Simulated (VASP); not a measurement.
# MgI2 in VASP: a series of runs

Runs on MgI2. Level: PBE. Tasks: single point.

Everything below comes from runs of VASP 6.6.1. Logs are shortened: lines on timing, memory, paths and dates and some standing lists are left out, and cuts for length are marked.

### 1 The cell of the first run

The cell holds a sheet with vacuum, 3 atoms: a = 6.154 Å, b = 6.154 Å, c = 14.000 Å, α = 90.00°, β = 90.00°, γ = 90.00°.

The cell was generated, and may not be a known phase.

### 2 Single point, PBE

Contents of INCAR:

```
SYSTEM = MgI2
PREC     = Accurate       ! precision mode
ENCUT    = 520            ! plane-wave cutoff, eV
EDIFF    = 1E-6           ! SCF threshold, eV
ISMEAR   = 0              ! smearing method
SIGMA    = 0.1            ! smearing width, eV
LREAL    = .FALSE.        ! projectors in reciprocal space
LASPH    = .TRUE.         ! aspherical terms in the spheres
NELM     = 120            ! most SCF steps
ALGO     = Normal         ! electronic algorithm
ISIF     = 2              ! what is computed and relaxed
LWAVE    = .FALSE.        ! write WAVECAR
LCHARG   = .FALSE.        ! write CHGCAR
LDIPOL   = .TRUE.       
IDIPOL   = 3            
DIPOL    = 0.5 0.5 0.500
GGA      = PE             ! functional
NBANDS   = 15             ! bands
GGA_COMPAT= .FALSE.      
NELMDL   = -8
```

Contents of KPOINTS:

```
regular mesh
0
G
  4 4 1
  0 0 0
```

Contents of POSCAR:

```
MgI2
1.0
    6.1539159600      0.0000000000      0.0000000000
    0.0000000000      6.1539159600      0.0000000000
    0.0000000000      0.0000000000     14.0000000000
Mg I
1 2
Direct
    0.0000000000      0.0000000000      0.5000000000
    0.0000000000      0.5000000000      0.5000000000
    0.5000000000      0.0000000000      0.5000000000
```

Potentials or basis: VASP PAW PBE potentials, release 64 (Mg, I).

On the command line:

```console
> cat potpaw_PBE.64/Mg/POTCAR potpaw_PBE.64/I/POTCAR > POTCAR
> mpirun -np 1 vasp_std > vasp.out
```

OUTCAR:

```text
SYSTEM = MgI2
   PREC = Accurate
   ENCUT = 520
   EDIFF = 1E-6
   ISMEAR = 0
   LREAL = .FALSE.
   LASPH = .TRUE.
   NELM = 120
   ISIF = 2
   GGA = PE
   NELMDL = -8

 ion  position               nearest neighbor table
   1  0.000  0.000  0.500-   2 3.08   3 3.08   2 3.08   3 3.08
   2  0.000  0.500  0.500-   1 3.08   1 3.08
   3  0.500  0.000  0.500-   1 3.08   1 3.08

  LATTYP: Found a simple tetragonal cell.
 ALAT       =     6.1539159600
 C/A-ratio  =     2.2749741938

  Lattice vectors:

 A1 = (   6.1539159600,   0.0000000000,   0.0000000000)
 A2 = (   0.0000000000,   6.1539159600,   0.0000000000)
 A3 = (   0.0000000000,   0.0000000000,  14.0000000000)

Analysis of symmetry for initial positions (statically):
=====================================================================
 Subroutine PRICEL returns:
 Original cell was already a primitive cell.

 Routine SETGRP: Setting up the symmetry group for a
 simple tetragonal supercell.

 Subroutine GETGRP returns: Found 16 space group operations
 (whereof 16 operations were pure point group operations)
 out of a pool of 16 trial point group operations.

The static configuration has the point symmetry D_4h.

Analysis of symmetry for dynamics (positions and initial velocities):
=====================================================================
 Subroutine PRICEL returns:
 Original cell was already a primitive cell.

 Routine SETGRP: Setting up the symmetry group for a
 simple tetragonal supercell.

 Subroutine GETGRP returns: Found 16 space group operations
 (whereof 16 operations were pure point group operations)
 out of a pool of 16 trial point group operations.

The dynamic configuration has the point symmetry D_4h.

 Subroutine INISYM returns: Found 16 space group operations
 (whereof 16 operations are pure point group operations),
 and found     1 'primitive' translations

----------------------------------------------------------------------------------------

                                     Primitive cell

  volume of cell :     530.1895

  direct lattice vectors                    reciprocal lattice vectors
     6.153915960  0.000000000  0.000000000     0.162498157  0.000000000  0.000000000
     0.000000000  6.153915960  0.000000000     0.000000000  0.162498157  0.000000000
     0.000000000  0.000000000 14.000000000     0.000000000  0.000000000  0.071428571

  length of vectors
     6.153915960  6.153915960 14.000000000     0.162498157  0.162498157  0.071428571

  position of ions in fractional coordinates (direct lattice)
     0.000000000  0.000000000  0.500000000
     0.000000000  0.500000000  0.500000000
     0.500000000  0.000000000  0.500000000

  ion indices of the primitive-cell ions
   primitive index   ion index
                 1           1
                 2           2
                 3           3

----------------------------------------------------------------------------------------

 KPOINTS: regular mesh

Automatic generation of k-mesh.
 Grid dimensions read from file:
 generate k-points for:    4    4    1

 Generating k-lattice:

  Cartesian coordinates                     Fractional coordinates (reciprocal lattice)
     0.040624539  0.000000000  0.000000000     0.250000000  0.000000000  0.000000000
     0.000000000  0.040624539  0.000000000     0.000000000  0.250000000  0.000000000
     0.000000000  0.000000000  0.071428571     0.000000000  0.000000000  1.000000000

  Length of vectors
     0.040624539  0.040624539  0.071428571

  Shift w.r.t. Gamma in fractional coordinates (k-lattice)
     0.000000000  0.000000000  0.000000000

 Subroutine IBZKPT returns following result:
 ===========================================

 Found      6 irreducible k-points:

 Following reciprocal coordinates:
            Coordinates               Weight
  0.000000  0.000000  0.000000      1.000000
  0.250000  0.000000  0.000000      4.000000
  0.500000  0.000000  0.000000      2.000000
  0.250000  0.250000  0.000000      4.000000
  0.500000  0.250000  0.000000      4.000000
  0.500000  0.500000  0.000000      1.000000
   k-points           NKPTS =      6   k-points in BZ     NKDIM =      6   number of bands    NBANDS=     15
   number of dos      NEDOS =    301   number of ions     NIONS =      3
   total plane-waves  NPLWV = 248832
   dimension x,y,z NGX =    48 NGY =   48 NGZ =  108
   dimension x,y,z NGXF=    96 NGYF=   96 NGZF=  216
   ions per type =               1   2
   NGX,Y,Z   is equivalent  to a cutoff of  12.97, 12.97, 12.82 a.u.
   NGXF,Y,Z  is equivalent  to a cutoff of  25.93, 25.93, 25.65 a.u.
 SYSTEM =  MgI2
   PREC   = accura    normal or accurate (medium, high low for compatibility)
   ISTART =      0    job   : 0-new  1-cont  2-samecut
   ICHARG =      2    charge: 1-file 2-atom 10-const
   ISPIN  =      1    spin polarized calculation?
   LNONCOLLINEAR =      F non collinear calculations
   LSORBIT =      F    spin-orbit coupling
   LASPH  =      T    aspherical Exc in radial PAW
   ENCUT  =  520.0 eV  38.22 Ry    6.18 a.u.  11.44 11.44 26.03*2*pi/ulx,y,z
   NELM   =    120;   NELMIN=  2; NELMDL= -8     # of ELM steps
   EDIFF  = 0.1E-05   stopping-criterion for ELM
   LREAL  =      F    real-space projection
   EDIFFG = 0.1E-04   stopping-criterion for IOM
   NSW    =      0    number of steps for IOM
   IBRION =     -1    ionic relax: 0-MD 1-quasi-New 2-CG
   NFREE  =      0    steps in history (QN), initial steepest desc. (CG)
   ISIF   =      2    stress and relaxation
   ISYM   =      2    0-nonsym 1-usesym 2-fastsym
   POTIM  = 0.5000    time-step for ionic-motion
   TEBEG  =    0.0;   TEEND  =   0.0 temperature during run
   PSTRESS=    0.0 pullay stress
   NELECT =      16.0000    total number of electrons
   NUPDOWN=      -1.0000    fix difference up-down
   EMIN   =  10.00;   EMAX   =-10.00  energy-range for DOS
   EFERMI =   0.00;   METHOD = LEGACY
   ISMEAR =     0;   SIGMA  =   0.10  broadening in eV -4-tet -1-fermi 0-gaus
   EFERMI_NEDOS =   21; number of points for ismear=-14 and -15
   IALGO  =     38    algorithm
   IMIX   =      4    mixing-type and parameters
     AMIX     =   0.40;   BMIX     =  1.00
     AMIX_MAG =   1.60;   BMIX_MAG =  1.00
  volume/ion in A,a.u.               =     176.73      1192.63
  Fermi-wavevector in a.u.,A,eV,Ry     =   0.509688  0.963171  3.534547  0.259782
  Thomas-Fermi vector in A             =   1.522321
   LORBIT       =      0    0 simple, 1 ext, 2 COOP (PROOUT), +10 PAW based schemes
   GGA     = PE    functional components
   LHFCALC =     F    Hartree Fock is set to
   AEXX    =    0.0000 exact exchange contribution
   IVDW    =     0    specifies the selected vdW correction
   LEPSILON=     F    determine dielectric tensor
   LRPA    =     F    only Hartree local field effects (RPA)
 non-spin polarized calculation
 Gauss-broadening in eV      SIGMA  =   0.10
  energy-cutoff  :      520.00
  volume of cell :      530.19
 maximum number of plane-waves:     14361
 NGX is ok and might be reduce to    48

 number of electron      15.9999998 magnetization

 dipolmoment           0.000000      0.000000      0.000000 electrons x Angstroem

 Free energy of the ion-electron system (eV)
  ---------------------------------------------------
  ext. energy  EPLUGINS =         0.00000000
  ---------------------------------------------------
  free energy    TOTEN  =        -6.05137515 eV

  energy without entropy =       -6.04647334  energy(sigma->0) =       -6.04892425

 E-fermi :  -3.8914     XC(G=0):  -2.4798

 val. band max:       -3.9516935371   @ k =   0.5000   0.5000   0.0000
 cond. band min:      -3.8310668341   @ k =   0.0000   0.0000   0.0000
 fundamental gap:      0.1206267029
 Fermi energy:        -3.8913800401

 k-point     1 :       0.0000    0.0000    0.0000
  band No.  band energies     occupation
      1     -15.3781      2.00000
      2     -15.0301      2.00000
      3      -6.4660      2.00000
      4      -6.4660      2.00000
      5      -5.3010      2.00000
      6      -4.6612      2.00000
      7      -4.4559      2.00000
      8      -4.4559      2.00000
      9      -3.8311      0.39368
     10       0.5428      0.00000
     11       0.7125      0.00000
     12       2.0185      0.00000
     13       2.0306      0.00000
     14       2.0687      0.00000
     15       2.3111      0.00000

 k-point     2 :       0.2500    0.0000    0.0000
  band No.  band energies     occupation
      1     -15.3261      2.00000
      2     -15.0794      2.00000
      3      -6.6937      2.00000
      4      -6.3872      2.00000
      5      -5.2066      2.00000
      6      -4.7603      2.00000
      7      -4.7494      2.00000
      8      -4.6345      2.00000
      9      -2.8401      0.00000
     10       0.1765      0.00000
     11       0.9939      0.00000
     12       1.9875      0.00000
     13       2.2970      0.00000
     14       2.3774      0.00000
     15       2.4663      0.00000

 k-point     3 :       0.5000    0.0000    0.0000
  band No.  band energies     occupation
      1     -15.2100      2.00000
      2     -15.1929      2.00000
      3      -6.8805      2.00000
      4      -6.2937      2.00000
      5      -5.0033      2.00000
      6      -4.9471      2.00000
      7      -4.8947      2.00000
      8      -4.8209      2.00000
      9      -1.6916      0.00000
     10      -0.0879      0.00000
     11       0.7863      0.00000
     12       1.7375      0.00000
     13       1.8233      0.00000
     14       2.2402      0.00000
     15       2.6847      0.00000

 k-point     4 :       0.2500    0.2500    0.0000
  band No.  band energies     occupation
      1     -15.2865      2.00000
      2     -15.1116      2.00000
      3      -7.2203      2.00000
      4      -5.8555      2.00000
      5      -5.1954      2.00000
      6      -5.1295      2.00000
      7      -4.8022      2.00000
      8      -4.2782      2.00000
      9      -2.3151      0.00000
     10      -0.1944      0.00000
     11       1.2608      0.00000
     12       1.8809      0.00000
     13       2.0349      0.00000
     14       2.0479      0.00000
     15       2.6827      0.00000

 k-point     5 :       0.5000    0.2500    0.0000
  band No.  band energies     occupation
      1     -15.1995      2.00000
      2     -15.1909      2.00000
      3      -7.4846      2.00000
      4      -5.5677      2.00000
      5      -5.3861      2.00000
      6      -4.9680      2.00000
      7      -4.9391      2.00000
      8      -4.2461      2.00000
      9      -1.3060      0.00000
     10      -0.4703      0.00000
     11       0.4754      0.00000
     12       1.8997      0.00000
     13       2.0385      0.00000
     14       2.0791      0.00000
     15       2.2380      0.00000

 k-point     6 :       0.5000    0.5000    0.0000
  band No.  band energies     occupation
      1     -15.1890      2.00000
      2     -15.1890      2.00000
      3      -7.7964      2.00000
      4      -5.5880      2.00000
      5      -5.1408      2.00000
      6      -4.9311      2.00000
      7      -4.9311      2.00000
      8      -3.9517      1.60632
      9      -0.7662      0.00000
     10      -0.2150      0.00000
     11       0.1830      0.00000
     12       0.1830      0.00000
     13       2.2033      0.00000
     14       2.5999      0.00000
     15       2.5999      0.00000

------------------------ aborting loop because EDIFF is reached ----------------------------------------

 vacuum level on the upper side and lower side of the slab       (xc-potential included)        -0.092        -0.092

  FORCE on cell =-STRESS in cart. coord.  units (eV):
  Direction    XX          YY          ZZ          XY          YZ          ZX
  --------------------------------------------------------------------------------------
  -------------------------------------------------------------------------------------
  Total       -4.6411237     -4.6411237     -0.0004318      0.0000000      0.0000000     -0.0000000
  in kB      -14.0249904    -14.0249904     -0.0013049      0.0000000      0.0000000     -0.0000000
  external PRESSURE =      -9.3504286 kB  Pullay stress =       0.0000000 kB

 VOLUME and BASIS-vectors are now :
 -----------------------------------------------------------------------------
  energy-cutoff  :      520.00
  volume of cell :      530.19
      direct lattice vectors                 reciprocal lattice vectors
     6.153915960  0.000000000  0.000000000     0.162498157  0.000000000  0.000000000
     0.000000000  6.153915960  0.000000000     0.000000000  0.162498157  0.000000000
     0.000000000  0.000000000 14.000000000     0.000000000  0.000000000  0.071428571

 POSITION                                       TOTAL-FORCE (eV/Angst)
 -----------------------------------------------------------------------------------
      0.00000      0.00000      7.00000         0.000000      0.000000      0.000000
      0.00000      3.07696      7.00000         0.000000      0.000000      0.000000
      3.07696      0.00000      7.00000         0.000000      0.000000      0.000000
 -----------------------------------------------------------------------------------
    total drift:                               -0.000000      0.000000     -0.000000

  FREE ENERGIE OF THE ION-ELECTRON SYSTEM (eV)
  ---------------------------------------------------
  free  energy   TOTEN  =        -6.0513751527 eV

  energy  without entropy=       -6.0464733431  energy(sigma->0) =       -6.04892425

 vacuum level on the upper side and lower side of the slab         1.535         1.535
```

It took 79 s on 1 thread of Intel Xeon (Emerald Rapids), shared host; peak memory 0.55 GiB.

Results:

- Free energy: -6.0514 eV
- Band gap on the k mesh: 0.12 eV (least direct gap 0.62 eV)

Levels at points of the mesh, in eV from the valence-band top:
```csv
k point,band 6,band 7,band 8,band 9,band 10,band 11
"(0.00, 0.00, 0.00)",-0.71,-0.50,-0.50,0.12,4.49,4.66
"(0.50, 0.00, 0.00)",-1.00,-0.94,-0.87,2.26,3.86,4.74
"(0.50, 0.50, 0.00)",-0.98,-0.98,0.00,3.19,3.74,4.13
```

Caveat: semilocal functionals underestimate gaps, and a narrow one can read as zero; spin-orbit coupling is left out, which moves the levels of the heavy elements.

### 3 Single point, PBE

This run uses another cell than the first one.

Contents of INCAR:

```
SYSTEM = MgI2
  ALGO = Normal
  DIPOL = 0.5 0.5 0.294
  EDIFF = 1E-6
  ENCUT = 520
  GGA = PE
  GGA_COMPAT = .False.
  IDIPOL = 3
  ISIF = 2
  ISMEAR = 0
  LASPH = .True.
  LCHARG = .False.
  LDIPOL = .True.
  LREAL = .False.
  LWAVE = .False.
  NBANDS = 15
  NELM = 120
  NELMDL = -8
  PREC = Accurate
  SIGMA = 0.1
```

Contents of KPOINTS:

```
k-points
0
Gamma
  4 4 1
  0 0 0
```

Contents of POSCAR:

```
MgI2
1.0
    5.6028938704      0.0000000000      0.0000000000
    0.0000000000      5.6028938704      0.0000000000
    0.0000000000      0.0000000000     23.8000000000
Mg I
1 2
Direct
    0.0000000000      0.0000000000      0.2941176471
    0.0000000000      0.5000000000      0.2941176471
    0.5000000000      0.0000000000      0.2941176471
```

Potentials or basis: VASP PAW PBE potentials, release 64 (Mg, I).

On the command line:

```console
> cat potpaw_PBE.64/Mg/POTCAR potpaw_PBE.64/I/POTCAR > POTCAR
> mpirun -np 1 vasp_std > vasp.out
```

It took 4.6 min on 1 thread of Intel Xeon 8481C, shared host; peak memory 0.65 GiB.

It converged, with:

```yaml
Free_energy: -6.5279 eV
Band_gap_on_the_k_mesh: 0.53 eV (least direct gap 1.32 eV)
```

Levels at points of the mesh, in eV from the valence-band top:
```csv
k point,band 6,band 7,band 8,band 9,band 10,band 11
"(0.00, 0.00, 0.00)",-1.16,-0.79,-0.79,0.53,4.07,4.53
"(0.50, 0.00, 0.00)",-1.68,-1.58,-1.52,3.11,3.79,5.35
"(0.50, 0.50, 0.00)",-1.64,-1.49,0.00,2.70,4.57,4.57
```

Caveat: semilocal functionals underestimate gaps, and a narrow one can read as zero; spin-orbit coupling is left out, which moves the levels of the heavy elements.
